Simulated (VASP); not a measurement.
# Ti (P6_3/mmc) in VASP: relaxation of volume and atoms at fixed shape with r2SCAN

Aim: the relaxation of volume and atoms at fixed shape of Ti with r2SCAN.

Everything below comes from runs of VASP 6.6.1. Logs are shortened: lines on timing, memory, paths and dates and some standing lists are left out, and cuts for length are marked.

## (1) The cell of the first run

The structure is hexagonal, space group P6_3/mmc (No. 194). Conventional cell: a = 2.950 Å, b = 2.950 Å, c = 4.680 Å, α = 90.00°, β = 90.00°, γ = 120.00°. Within 3.8 Å of Ti (site symmetry -6m2) lie 12 Ti at 2.89 to 2.95 Å.

## (2) Relaxation of volume and atoms at fixed shape, r2SCAN

POSCAR

```
Ti
1.0
    2.9500000000      0.0000000000      0.0000000000
   -1.4750000000      2.5547750000      0.0000000000
    0.0000000000      0.0000000000      4.6800000000
Ti
2
Direct
    0.3333333333      0.6666666667      0.2500000000
    0.6666666667      0.3333333333      0.7500000000
```

INCAR.step1

```
PREC     = Accurate       # precision mode
ENCUT    = 600            # plane-wave cutoff, eV
ISMEAR   = 0              # smearing method
SIGMA    = 0.05           # smearing width, eV
LREAL    = F              # projectors in reciprocal space
LASPH    = T              # aspherical terms in the spheres
NELM     = 60             # most SCF steps
GGA      = PE             # functional
ALGO     = Normal         # electronic algorithm
EDIFF    = 1E-4           # SCF threshold, eV
LWAVE    = T              # write WAVECAR
LCHARG   = F              # write CHGCAR
```

INCAR.step2

```
PREC     = Accurate       # precision mode
ENCUT    = 600            # plane-wave cutoff, eV
EDIFF    = 1E-7           # SCF threshold, eV
ISMEAR   = 0              # smearing method
SIGMA    = 0.05           # smearing width, eV
LREAL    = F              # projectors in reciprocal space
LASPH    = T              # aspherical terms in the spheres
NELM     = 60             # most SCF steps
ALGO     = Normal         # electronic algorithm
ISIF     = 8              # what is computed and relaxed
LWAVE    = F              # write WAVECAR
LCHARG   = F              # write CHGCAR
METAGGA  = R2SCAN         # meta-GGA
LMIXTAU  = T            
IBRION   = 2              # ionic algorithm
NSW      = 80             # ionic steps
EDIFFG   = -0.02          # ionic threshold
ISTART   = 1
```

KPOINTS

```
regular mesh
0
Gamma
  9 9 5
```

Potentials or basis: VASP PAW PBE potentials, release 64 (Ti_sv).

Command:

```bash
cat potpaw_PBE.64/Ti_sv/POTCAR > POTCAR
cp INCAR.step1 INCAR
mpirun -np 1 vasp_std > vasp.out
cp INCAR.step2 INCAR
mpirun -np 1 vasp_std > vasp.out
```

OUTCAR:

```text
PREC = Accurate
   ENCUT = 600
   EDIFF = 1E-7
   ISMEAR = 0
   LREAL = F
   LASPH = T
   NELM = 60
   ISIF = 8
   METAGGA = R2SCAN
   IBRION = 2
   NSW = 80
   EDIFFG = -0.02
   ISTART = 1

 ion  position               nearest neighbor table
   1  0.333  0.667  0.250-   2 2.89   2 2.89   2 2.89   2 2.89   2 2.89   2 2.89
   2  0.667  0.333  0.750-   1 2.89   1 2.89   1 2.89   1 2.89   1 2.89   1 2.89

  LATTYP: Found a hexagonal cell.
 ALAT       =     2.9500000000
 C/A-ratio  =     1.5864406780

  Lattice vectors:

 A1 = (   2.9500000000,   0.0000000000,   0.0000000000)
 A2 = (  -1.4750000000,   2.5547750000,   0.0000000000)
 A3 = (   0.0000000000,   0.0000000000,   4.6800000000)

Analysis of symmetry for initial positions (statically):
=====================================================================
 Subroutine PRICEL returns:
 Original cell was already a primitive cell.

 Routine SETGRP: Setting up the symmetry group for a
 hexagonal supercell.

 Subroutine GETGRP returns: Found 24 space group operations
 (whereof 12 operations were pure point group operations)
 out of a pool of 24 trial point group operations.

The static configuration has the point symmetry D_3d.
 The point group associated with its full space group is D_6h.

Analysis of symmetry for dynamics (positions and initial velocities):
=====================================================================
 Subroutine PRICEL returns:
 Original cell was already a primitive cell.

 Routine SETGRP: Setting up the symmetry group for a
 hexagonal supercell.

 Subroutine GETGRP returns: Found 24 space group operations
 (whereof 12 operations were pure point group operations)
 out of a pool of 24 trial point group operations.

The dynamic configuration has the point symmetry D_3d.
 The point group associated with its full space group is D_6h.

 Subroutine INISYM returns: Found 24 space group operations
 (whereof 12 operations are pure point group operations),
 and found     1 'primitive' translations

----------------------------------------------------------------------------------------

                                     Primitive cell

  volume of cell :      35.2712

  direct lattice vectors                    reciprocal lattice vectors
     2.950000000  0.000000000  0.000000000     0.338983051  0.195711951  0.000000000
    -1.475000000  2.554775000  0.000000000     0.000000000  0.391423902  0.000000000
     0.000000000  0.000000000  4.680000000     0.000000000  0.000000000  0.213675214

  length of vectors
     2.950000000  2.950000051  4.680000000     0.391423909  0.391423902  0.213675214

  position of ions in fractional coordinates (direct lattice)
     0.333333333  0.666666667  0.250000000
     0.666666667  0.333333333  0.750000000

  ion indices of the primitive-cell ions
   primitive index   ion index
                 1           1
                 2           2

----------------------------------------------------------------------------------------

 KPOINTS: regular mesh

Automatic generation of k-mesh.
 Grid dimensions read from file:
 generate k-points for:    9    9    5

 Generating k-lattice:

  Cartesian coordinates                     Fractional coordinates (reciprocal lattice)
     0.037664783  0.021745772  0.000000000     0.111111111 -0.000000000  0.000000000
     0.000000000  0.043491545  0.000000000     0.000000000  0.111111111  0.000000000
     0.000000000  0.000000000  0.042735043     0.000000000  0.000000000  0.200000000

  Length of vectors
     0.043491545  0.043491545  0.042735043

  Shift w.r.t. Gamma in fractional coordinates (k-lattice)
     0.000000000  0.000000000  0.000000000

 Subroutine IBZKPT returns following result:
 ===========================================

 Found     36 irreducible k-points:

 Following reciprocal coordinates:
            Coordinates               Weight
  0.000000  0.000000  0.000000      1.000000
  0.111111  0.000000  0.000000      6.000000
  0.222222  0.000000  0.000000      6.000000
  0.333333  0.000000  0.000000      6.000000
  0.444444  0.000000  0.000000      6.000000
  0.111111  0.111111  0.000000      6.000000
[... 16 lines left out ...]
  0.333333  0.222222  0.200000     24.000000
  0.333333  0.333333  0.200000      4.000000
 [... further k-points ...]
   k-points           NKPTS =     36   k-points in BZ     NKDIM =     36   number of bands    NBANDS=     16
   number of dos      NEDOS =    301   number of ions     NIONS =      2
   total plane-waves  NPLWV =  23040
   dimension x,y,z NGX =    24 NGY =   24 NGZ =   40
   dimension x,y,z NGXF=    48 NGYF=   48 NGZF=   80
   ions per type =               2
   NGX,Y,Z   is equivalent  to a cutoff of  13.53, 13.53, 14.21 a.u.
   NGXF,Y,Z  is equivalent  to a cutoff of  27.05, 27.05, 28.42 a.u.
 SYSTEM =  unknown system
   PREC   = accura    normal or accurate (medium, high low for compatibility)
   ISTART =      1    job   : 0-new  1-cont  2-samecut
   ICHARG =      0    charge: 1-file 2-atom 10-const
   ISPIN  =      1    spin polarized calculation?
   LNONCOLLINEAR =      F non collinear calculations
   LSORBIT =      F    spin-orbit coupling
   LASPH  =      T    aspherical Exc in radial PAW
   ENCUT  =  600.0 eV  44.10 Ry    6.64 a.u.   5.89  5.89  9.35*2*pi/ulx,y,z
   NELM   =     60;   NELMIN=  2; NELMDL=  0     # of ELM steps
   EDIFF  = 0.1E-06   stopping-criterion for ELM
   LREAL  =      F    real-space projection
   EDIFFG = -.2E-01   stopping-criterion for IOM
   NSW    =     80    number of steps for IOM
   IBRION =      2    ionic relax: 0-MD 1-quasi-New 2-CG
   NFREE  =      1    steps in history (QN), initial steepest desc. (CG)
   ISIF   =      8    stress and relaxation
   ISYM   =      2    0-nonsym 1-usesym 2-fastsym
   POTIM  = 0.5000    time-step for ionic-motion
   TEBEG  =    0.0;   TEEND  =   0.0 temperature during run
   PSTRESS=    0.0 pullay stress
   NELECT =      24.0000    total number of electrons
   NUPDOWN=      -1.0000    fix difference up-down
   EMIN   =  10.00;   EMAX   =-10.00  energy-range for DOS
   EFERMI =   0.00;   METHOD = LEGACY
   ISMEAR =     0;   SIGMA  =   0.05  broadening in eV -4-tet -1-fermi 0-gaus
   EFERMI_NEDOS =   21; number of points for ismear=-14 and -15
   IALGO  =     38    algorithm
   IMIX   =      4    mixing-type and parameters
     AMIX     =   0.40;   BMIX     =  1.00
     AMIX_MAG =   1.60;   BMIX_MAG =  1.00
  volume/ion in A,a.u.               =      17.64       119.01
  Fermi-wavevector in a.u.,A,eV,Ry     =   1.439920  2.721054 28.209911  2.073370
  Thomas-Fermi vector in A             =   2.558722
   LORBIT       =      0    0 simple, 1 ext, 2 COOP (PROOUT), +10 PAW based schemes
   METAGGA = R2SCAN    functional components
   LHFCALC =     F    Hartree Fock is set to
   AEXX    =    0.0000 exact exchange contribution
   IVDW    =     0    specifies the selected vdW correction
   LEPSILON=     F    determine dielectric tensor
   LRPA    =     F    only Hartree local field effects (RPA)
 conjugate gradient relaxation of ions
 non-spin polarized calculation
 Gauss-broadening in eV      SIGMA  =   0.05
  energy-cutoff  :      600.00
  volume of cell :       35.27
 maximum number of plane-waves:      1192
 NGX is ok and might be reduce to    24

--------------------------------------- Ionic step        1  -------------------------------------------

 number of electron      23.9999997 magnetization

 Free energy of the ion-electron system (eV)
  ---------------------------------------------------
  ext. energy  EPLUGINS =         0.00000000
  ---------------------------------------------------
  free energy    TOTEN  =       -25.89816239 eV

  energy without entropy =      -25.89580908  energy(sigma->0) =      -25.89698573

------------------------ aborting loop because EDIFF is reached ----------------------------------------

  FORCE on cell =-STRESS in cart. coord.  units (eV):
  Direction    XX          YY          ZZ          XY          YZ          ZX
  --------------------------------------------------------------------------------------
  -------------------------------------------------------------------------------------
  Total       -0.3318612     -0.3318613     -0.5901335     -0.0000000     -0.0000000      0.0000000
  in kB      -15.0746273    -15.0746280    -26.8065152     -0.0000000     -0.0000000      0.0000000
  external PRESSURE =     -18.9852568 kB  Pullay stress =       0.0000000 kB
[... 57 lines left out ...]
  energy  without entropy=      -25.8971251499  energy(sigma->0) =      -25.89821604

--------------------------------------- Ionic step        3  -------------------------------------------

 number of electron      23.9999993 magnetization

 Free energy of the ion-electron system (eV)
  ---------------------------------------------------
  ext. energy  EPLUGINS =         0.00000000
  ---------------------------------------------------
  free energy    TOTEN  =       -25.90167342 eV

  energy without entropy =      -25.89946459  energy(sigma->0) =      -25.90056900

 E-fermi :   8.4247     XC(G=0): -12.4029

 val. band max:        8.3370838529   @ k =   0.1111   0.1111   0.4000
 cond. band min:       8.4329981537   @ k =   0.3333   0.2222   0.4000
 fundamental gap:      0.0959143008
 Fermi energy:         8.4246644732

 k-point     1 :       0.0000    0.0000    0.0000
  band No.  band energies     occupation
      1     -50.8162      2.00000
      2     -50.6726      2.00000
      3     -26.3885      2.00000
      4     -25.7023      2.00000
      5     -25.7022      2.00000
      6     -25.6509      2.00000
[... 8 lines left out ...]
     15       9.8206      0.00000
     16       9.8206      0.00000
[... 420 lines left out ...]
  band No.  band energies     occupation
      1     -50.6588      2.00000
      2     -50.6588      2.00000
      3     -26.0991      2.00000
      4     -26.0991      2.00000
      5     -26.0820      2.00000
      6     -25.8891      2.00000
[... 8 lines left out ...]
     15      10.0306      0.00000
     16      11.4003      0.00000

 [... further k-points ...]

------------------------ aborting loop because EDIFF is reached ----------------------------------------

  FORCE on cell =-STRESS in cart. coord.  units (eV):
  Direction    XX          YY          ZZ          XY          YZ          ZX
  --------------------------------------------------------------------------------------
  -------------------------------------------------------------------------------------
  Total        0.0957398      0.0957398     -0.1981401      0.0000000      0.0000000      0.0000000
  in kB        4.4222411      4.4222413     -9.1521366      0.0000000      0.0000000      0.0000000
  external PRESSURE =      -0.1025514 kB  Pullay stress =       0.0000000 kB
[... 17 lines left out ...]
  FREE ENERGIE OF THE ION-ELECTRON SYSTEM (eV)
  ---------------------------------------------------
  free  energy   TOTEN  =       -25.9016734182 eV

  energy  without entropy=      -25.8994645876  energy(sigma->0) =      -25.90056900

 reached required accuracy - stopping structural energy minimisation
```

It took 6 min on 1 thread of Intel Xeon Platinum 8175M at 2.50GHz (Skylake/Cascade Lake), shared host; peak memory 0.18 GiB.

What came out:

| Property | Result |
| --- | --- |
| Free energy | -25.9017 eV |
| Relaxed volume | 17.34 Å³/atom |
| Relaxed cell | a = 2.934 Å, b = 2.934 Å, c = 4.654 Å, α = 90.00°, β = 90.00°, γ = 120.00° |
| Space group after relaxing (to 0.1 Å) | P6_3/mmc (No. 194) |
| Energy gained by relaxing | 1.8 meV/atom |
| Ionic steps | 3 |
| Pressure after relaxing | 0.0 GPa |
| Band gap on the k mesh | zero (bands 12 and 13 overlap by 1.16 eV) |

Stress tensor (GPa, compression positive):
```
 0.44  0.00  0.00
 0.00  0.44  0.00
 0.00  0.00 -0.92
```

The path:
```
step  energy change (eV)  largest force (eV/Å)  pressure (GPa)  volume (Å³)
   1              0.0000                0.0000           -1.90        35.27
   2             -0.0011                0.0000            1.63        34.22
   3             -0.0035                0.0000           -0.01        34.69
```

Final structure:
```yaml
crystal:
  lattice:
    - [2.93361, 0.00000, 0.00000]
    - [-1.46680, 2.54058, 0.00000]
    - [0.00000, 0.00000, 4.65399]
  atoms:
    - { symbol: Ti, position: [0.33333, 0.66667, 0.25000] }
    - { symbol: Ti, position: [0.66667, 0.33333, 0.75000] }
```

Caveat: the PAW data sets were made with another functional, which shifts forces and pressure a little.

The gap in the log of VASP goes by the Fermi energy; the results here count the filled bands.